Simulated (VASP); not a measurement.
# BiTe (Immm) in VASP: single point with PBEsol

Aim: the single point of BiTe with PBEsol.

All numbers are computed with VASP 6.6.1; they aren't measurements. Logs are shortened: lines on timing, memory, paths and dates and some standing lists are left out, and cuts for length are marked.

## (1) The cell of the first run

Symmetry: Immm, No. 71, orthorhombic system. The conventional cell has a = 4.386 Å, b = 4.657 Å, c = 6.394 Å, α = 90.00°, β = 90.00°, γ = 90.00°. Within 4.2 Å of Bi (site symmetry mmm) lie 6 Te at 3.20 Å. Within 4.2 Å of Te (site symmetry mmm) lie 6 Bi at 3.20 Å.

## (2) Single point, PBEsol (strain -0.0600 x Voigt [0, 0, 0, 0, 0, 1])

The input, INCAR:

```
ALGO = Normal
EDIFF = 1E-7
ENCUT = 520
GGA = PS
ISIF = 2
ISMEAR = 0
LASPH = True
LCHARG = False
LREAL = False
LWAVE = False
NBANDS = 18
NELM = 80
PREC = Accurate
SIGMA = 0.15
```

The input, KPOINTS:

```
k-points
0
Gamma
  16 16 16
```

The input, POSCAR:

```
BiTe
1.0
   -0.0959146150      3.1971538327      3.1971538327
    3.1971538327     -0.0959146150      3.1971538327
    3.1012392177      3.1012392177      0.0000000000
Bi Te
1 1
Direct
    0.0000000000      0.0000000000      0.0000000000
    0.5000000000      0.5000000000      0.5000000000
```

Potentials or basis: VASP PAW PBE potentials, release 64 (Bi_d, Te).

Run with:

```bash
cat potpaw_PBE.64/Bi_d/POTCAR potpaw_PBE.64/Te/POTCAR > POTCAR
mpirun -np 1 vasp_std > vasp.out
```

OUTCAR:

```text
EDIFF = 1E-7
   ENCUT = 520
   GGA = PS
   ISIF = 2
   ISMEAR = 0
   LASPH = True
   LREAL = False
   NELM = 80
   PREC = Accurate

 ion  position               nearest neighbor table
   1  0.000  0.000  0.000-   2 3.20   2 3.20   2 3.20   2 3.20   2 3.20   2 3.20
   2  0.500  0.500  0.500-   1 3.20   1 3.20   1 3.20   1 3.20   1 3.20   1 3.20

  LATTYP: Found a body centered orthorhombic cell.
 ALAT       =     4.3858145618
 B/A-ratio  =     1.0618556701
 C/A-ratio  =     1.4579521262

  Lattice vectors:

 A1 = (   0.0959146150,  -3.1971538327,  -3.1971538327)
 A2 = (  -0.0959146150,   3.1971538327,  -3.1971538327)
 A3 = (   3.1971538327,  -0.0959146150,   3.1971538327)

Analysis of symmetry for initial positions (statically):
=====================================================================
 Subroutine PRICEL returns:
 Original cell was already a primitive cell.

 Routine SETGRP: Setting up the symmetry group for a
 body centered orthorhombic supercell.

 Subroutine GETGRP returns: Found  8 space group operations
 (whereof  8 operations were pure point group operations)
 out of a pool of  8 trial point group operations.

The static configuration has the point symmetry D_2h.

Analysis of symmetry for dynamics (positions and initial velocities):
=====================================================================
 Subroutine PRICEL returns:
 Original cell was already a primitive cell.

 Routine SETGRP: Setting up the symmetry group for a
 body centered orthorhombic supercell.

 Subroutine GETGRP returns: Found  8 space group operations
 (whereof  8 operations were pure point group operations)
 out of a pool of  8 trial point group operations.

The dynamic configuration has the point symmetry D_2h.

 Subroutine INISYM returns: Found  8 space group operations
 (whereof  8 operations are pure point group operations),
 and found     1 'primitive' translations

----------------------------------------------------------------------------------------

                                     Primitive cell

  volume of cell :      65.3025

  direct lattice vectors                    reciprocal lattice vectors
    -0.095914615  3.197153833  3.197153833    -0.151834074  0.151834074  0.156389097
     3.197153833 -0.095914615  3.197153833     0.151834074 -0.151834074  0.156389097
     3.101239218  3.101239218  0.000000000     0.161225873  0.161225873 -0.156389097

  length of vectors
     4.522475525  4.522475525  4.385814562     0.265640211  0.265640211  0.276487095

  position of ions in fractional coordinates (direct lattice)
     0.000000000  0.000000000  0.000000000
     0.500000000  0.500000000  0.500000000

  ion indices of the primitive-cell ions
   primitive index   ion index
                 1           1
                 2           2

----------------------------------------------------------------------------------------

 KPOINTS: k-points

Automatic generation of k-mesh.
 Grid dimensions read from file:
 generate k-points for:   16   16   16

 Generating k-lattice:

  Cartesian coordinates                     Fractional coordinates (reciprocal lattice)
    -0.009489630  0.009489630  0.009774319     0.062500000  0.000000000  0.000000000
     0.009489630 -0.009489630  0.009774319     0.000000000  0.062500000  0.000000000
     0.010076617  0.010076617 -0.009774319    -0.000000000 -0.000000000  0.062500000

  Length of vectors
     0.016602513  0.016602513  0.017280443

  Shift w.r.t. Gamma in fractional coordinates (k-lattice)
     0.000000000  0.000000000  0.000000000

 Subroutine IBZKPT returns following result:
 ===========================================

 Found    621 irreducible k-points:

 Following reciprocal coordinates:
            Coordinates               Weight
  0.000000  0.000000  0.000000      1.000000
  0.062500  0.000000  0.000000      4.000000
  0.125000  0.000000  0.000000      4.000000
  0.187500  0.000000  0.000000      4.000000
  0.250000  0.000000  0.000000      4.000000
  0.312500  0.000000  0.000000      4.000000
[... 16 lines left out ...]
 -0.125000  0.062500  0.000000      4.000000
 -0.062500  0.062500  0.000000      2.000000
 [... further k-points ...]
   k-points           NKPTS =    621   k-points in BZ     NKDIM =    621   number of bands    NBANDS=     18
   number of dos      NEDOS =    301   number of ions     NIONS =      2
   total plane-waves  NPLWV =  46656
   dimension x,y,z NGX =    36 NGY =   36 NGZ =   36
   dimension x,y,z NGXF=    72 NGYF=   72 NGZF=   72
   ions per type =               1   1
   NGX,Y,Z   is equivalent  to a cutoff of  13.23, 13.23, 13.65 a.u.
   NGXF,Y,Z  is equivalent  to a cutoff of  26.47, 26.47, 27.29 a.u.
 SYSTEM =  unknown system
   PREC   = accura    normal or accurate (medium, high low for compatibility)
   ISTART =      0    job   : 0-new  1-cont  2-samecut
   ICHARG =      2    charge: 1-file 2-atom 10-const
   ISPIN  =      1    spin polarized calculation?
   LNONCOLLINEAR =      F non collinear calculations
   LSORBIT =      F    spin-orbit coupling
   LASPH  =      T    aspherical Exc in radial PAW
   ENCUT  =  520.0 eV  38.22 Ry    6.18 a.u.   8.41  8.41  8.15*2*pi/ulx,y,z
   NELM   =     80;   NELMIN=  2; NELMDL= -5     # of ELM steps
   EDIFF  = 0.1E-06   stopping-criterion for ELM
   LREAL  =      F    real-space projection
   EDIFFG = 0.1E-05   stopping-criterion for IOM
   NSW    =      0    number of steps for IOM
   IBRION =     -1    ionic relax: 0-MD 1-quasi-New 2-CG
   NFREE  =      0    steps in history (QN), initial steepest desc. (CG)
   ISIF   =      2    stress and relaxation
   ISYM   =      2    0-nonsym 1-usesym 2-fastsym
   POTIM  = 0.5000    time-step for ionic-motion
   TEBEG  =    0.0;   TEEND  =   0.0 temperature during run
   PSTRESS=    0.0 pullay stress
   NELECT =      21.0000    total number of electrons
   NUPDOWN=      -1.0000    fix difference up-down
   EMIN   =  10.00;   EMAX   =-10.00  energy-range for DOS
   EFERMI =   0.00;   METHOD = LEGACY
   ISMEAR =     0;   SIGMA  =   0.15  broadening in eV -4-tet -1-fermi 0-gaus
   EFERMI_NEDOS =   21; number of points for ismear=-14 and -15
   IALGO  =     38    algorithm
   IMIX   =      4    mixing-type and parameters
     AMIX     =   0.40;   BMIX     =  1.00
     AMIX_MAG =   1.60;   BMIX_MAG =  1.00
  volume/ion in A,a.u.               =      32.65       220.34
  Fermi-wavevector in a.u.,A,eV,Ry     =   1.121600  2.119517 17.115952  1.257987
  Thomas-Fermi vector in A             =   2.258255
   LORBIT       =      0    0 simple, 1 ext, 2 COOP (PROOUT), +10 PAW based schemes
   GGA     = PS    functional components
   LHFCALC =     F    Hartree Fock is set to
   AEXX    =    0.0000 exact exchange contribution
   IVDW    =     0    specifies the selected vdW correction
   LEPSILON=     F    determine dielectric tensor
   LRPA    =     F    only Hartree local field effects (RPA)
 non-spin polarized calculation
 Gauss-broadening in eV      SIGMA  =   0.15
  energy-cutoff  :      520.00
  volume of cell :       65.30
 maximum number of plane-waves:      1778
 NGX is ok and might be reduce to    36

 number of electron      20.9999997 magnetization

 Free energy of the ion-electron system (eV)
  ---------------------------------------------------
  ext. energy  EPLUGINS =         0.00000000
  ---------------------------------------------------
  free energy    TOTEN  =        -7.99519414 eV

  energy without entropy =       -7.97891600  energy(sigma->0) =       -7.98705507

 E-fermi :   6.9257     XC(G=0):  -9.7564

 val. band max:        6.9247531373   @ k =  -0.2500   0.3750   0.1875
 cond. band min:       6.9312424210   @ k =  -0.1250   0.1250   0.0625
 fundamental gap:      0.0064892837
 Fermi energy:         6.9257187086

 k-point     1 :       0.0000    0.0000    0.0000
  band No.  band energies     occupation
      1     -16.1485      2.00000
      2     -16.1478      2.00000
      3     -16.1442      2.00000
      4     -16.1422      2.00000
      5     -16.1374      2.00000
      6      -6.8524      2.00000
[... 10 lines left out ...]
     17      13.1136      0.00000
     18      13.3086      0.00000

 k-point     2 :       0.0625    0.0000    0.0000
  band No.  band energies     occupation
      1     -16.1486      2.00000
      2     -16.1479      2.00000
      3     -16.1441      2.00000
      4     -16.1421      2.00000
      5     -16.1372      2.00000
      6      -6.8168      2.00000
[... 10 lines left out ...]
     17      13.3640      0.00000
     18      13.5603      0.00000

 k-point     3 :       0.1250    0.0000    0.0000
  band No.  band energies     occupation
      1     -16.1489      2.00000
      2     -16.1483      2.00000
      3     -16.1435      2.00000
      4     -16.1419      2.00000
      5     -16.1365      2.00000
      6      -6.7103      2.00000
[... 10 lines left out ...]
     17      14.0069      0.00000
     18      14.2176      0.00000

 k-point     4 :       0.1875    0.0000    0.0000
  band No.  band energies     occupation
      1     -16.1495      2.00000
      2     -16.1491      2.00000
      3     -16.1427      2.00000
      4     -16.1414      2.00000
      5     -16.1355      2.00000
      6      -6.5337      2.00000
[... 10 lines left out ...]
     17      14.8438      0.00000
     18      15.1554      0.00000

 k-point     5 :       0.2500    0.0000    0.0000
  band No.  band energies     occupation
      1     -16.1502      2.00000
      2     -16.1501      2.00000
      3     -16.1421      2.00000
      4     -16.1404      2.00000
      5     -16.1341      2.00000
      6      -6.2889      2.00000
[... 10 lines left out ...]
     17      15.7119      0.00000
     18      16.0703      0.00000

 k-point     6 :       0.3125    0.0000    0.0000
  band No.  band energies     occupation
      1     -16.1512      2.00000
      2     -16.1510      2.00000
      3     -16.1416      2.00000
      4     -16.1392      2.00000
      5     -16.1327      2.00000
      6      -5.9787      2.00000
[... 10 lines left out ...]
     17      16.2598      0.00000
     18      17.0607      0.00000

 k-point     7 :       0.3750    0.0000    0.0000
  band No.  band energies     occupation
      1     -16.1521      2.00000
      2     -16.1517      2.00000
      3     -16.1413      2.00000
      4     -16.1381      2.00000
      5     -16.1314      2.00000
      6      -5.6076      2.00000
[... 10 lines left out ...]
     17      15.9654      0.00000
     18      17.3408      0.00000

 k-point     8 :       0.4375    0.0000    0.0000
  band No.  band energies     occupation
      1     -16.1527      2.00000
      2     -16.1522      2.00000
      3     -16.1411      2.00000
      4     -16.1373      2.00000
      5     -16.1306      2.00000
      6      -5.1867      2.00000
[... 10 lines left out ...]
     17      15.2339      0.00000
     18      16.4902      0.00000
[... 229 lines left out ...]
     17      15.1264      0.00000
     18      17.0103      0.00000

 k-point    20 :      -0.3125    0.0625    0.0000
  band No.  band energies     occupation
      1     -16.1516      2.00000
      2     -16.1511      2.00000
      3     -16.1414      2.00000
      4     -16.1387      2.00000
      5     -16.1326      2.00000
      6      -5.8394      2.00000
[... 10 lines left out ...]
     17      15.7949      0.00000
     18      16.6166      0.00000

 k-point    21 :      -0.2500    0.0625    0.0000
  band No.  band energies     occupation
      1     -16.1510      2.00000
      2     -16.1499      2.00000
      3     -16.1421      2.00000
      4     -16.1397      2.00000
      5     -16.1340      2.00000
      6      -6.1682      2.00000
[... 10 lines left out ...]
     17      15.3777      0.00000
     18      16.3799      0.00000

 k-point    22 :      -0.1875    0.0625    0.0000
  band No.  band energies     occupation
      1     -16.1503      2.00000
      2     -16.1487      2.00000
      3     -16.1428      2.00000
      4     -16.1406      2.00000
      5     -16.1353      2.00000
      6      -6.4331      2.00000
[... 10 lines left out ...]
     17      14.5088      0.00000
     18      15.4990      0.00000

 k-point    23 :      -0.1250    0.0625    0.0000
  band No.  band energies     occupation
      1     -16.1496      2.00000
      2     -16.1480      2.00000
      3     -16.1435      2.00000
      4     -16.1413      2.00000
      5     -16.1363      2.00000
      6      -6.6307      2.00000
[... 10 lines left out ...]
     17      13.8106      0.00000
     18      14.5480      0.00000

 k-point    24 :      -0.0625    0.0625    0.0000
  band No.  band energies     occupation
      1     -16.1490      2.00000
      2     -16.1477      2.00000
      3     -16.1440      2.00000
      4     -16.1418      2.00000
      5     -16.1370      2.00000
      6      -6.7590      2.00000
[... 10 lines left out ...]
     17      13.4542      0.00000
     18      13.8624      0.00000

 [... further k-points ...]

------------------------ aborting loop because EDIFF is reached ----------------------------------------

  FORCE on cell =-STRESS in cart. coord.  units (eV):
  Direction    XX          YY          ZZ          XY          YZ          ZX
  --------------------------------------------------------------------------------------
  -------------------------------------------------------------------------------------
  Total       -0.0151934     -0.0151934      0.0204300     -0.0434246      0.0000000      0.0000000
  in kB       -0.3727659     -0.3727659      0.5012442     -1.0654094      0.0000000      0.0000000
  external PRESSURE =      -0.0814292 kB  Pullay stress =       0.0000000 kB

 VOLUME and BASIS-vectors are now :
 -----------------------------------------------------------------------------
  energy-cutoff  :      520.00
  volume of cell :       65.30
      direct lattice vectors                 reciprocal lattice vectors
    -0.095914615  3.197153833  3.197153833    -0.151834074  0.151834074  0.156389097
     3.197153833 -0.095914615  3.197153833     0.151834074 -0.151834074  0.156389097
     3.101239218  3.101239218  0.000000000     0.161225873  0.161225873 -0.156389097

 POSITION                                       TOTAL-FORCE (eV/Angst)
 -----------------------------------------------------------------------------------
      0.00000      0.00000      0.00000         0.000000     -0.000000      0.000000
      3.10124      3.10124      3.19715        -0.000000      0.000000      0.000000
 -----------------------------------------------------------------------------------
    total drift:                               -0.000000      0.000000      0.000000

  FREE ENERGIE OF THE ION-ELECTRON SYSTEM (eV)
  ---------------------------------------------------
  free  energy   TOTEN  =        -7.9951941354 eV

  energy  without entropy=       -7.9789160023  energy(sigma->0) =       -7.98705507
```

It took 4.4 min on 1 thread of Intel Xeon 6975P-C (Granite Rapids), shared host; peak memory 0.78 GiB.

Results:

| Property | Result |
| --- | --- |
| Free energy | -7.9952 eV |
| Pressure | 0.0 GPa |
| Band gap on the k mesh | zero (an odd number of electrons rules out a gap without spin polarisation) |

Caveat: the cell differs from its parent crystal (strain -0.0600 x Voigt [0, 0, 0, 0, 0, 1]); the PAW data sets were made with another functional, which shifts forces and pressure a little; spin-orbit coupling is left out, which moves the levels of the heavy elements; an odd number of electrons without spin polarisation forces a metal; a magnetic or distorted state may lie lower.
